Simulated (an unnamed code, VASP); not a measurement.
**CdClF in VASP and in the unnamed code**

```
Cd F Cl
1.0
     3.66183    0.00000    0.00000
    -1.83091    3.17124    0.00000
     0.00000    0.00000   28.90162
Cd F Cl
1 1 1
Direct
  0.00000 0.00000 0.31817
  0.33333 0.66667 0.35007
  0.66667 0.33333 0.26596
```

Alike in both runs: task single point; functional r2SCAN; k mesh 12 × 12 × 1; no spin polarisation.

```csv
,VASP,unnamed code
version,VASP 6.6.1,unnamed code
potentials or method,"VASP PAW PBE potentials, release 64 (Cd_sv_GW, F, Cl)","plane waves, PAW"
plane-wave cutoff (eV),580,500
occupations,"gaussian, width 0.01 eV",fixed
valence electrons in the cell,34,34
```

VASP gave:

- gap on the k mesh at the Fermi level (eV): 3.78

Question: Which values does the unnamed code return?

Answer: gap on the k mesh at the Fermi level (eV): 3.77.

VASP's potentials were made for PBE, not for r2SCAN.

Time and hardware:

- unnamed code: 21 s of wall time on 2 threads of an Arm Neoverse V1, started by `dft run input.yaml --threads 2 --pin off --max-ram 2764MiB --backend cpu --events-out ev --progress --plain --runs-dir out`.

Each time is that of a single run on a shared host, so it is rough. A time includes anything else that the run computed. The unnamed code was a development build. These times show the scale of the cost.
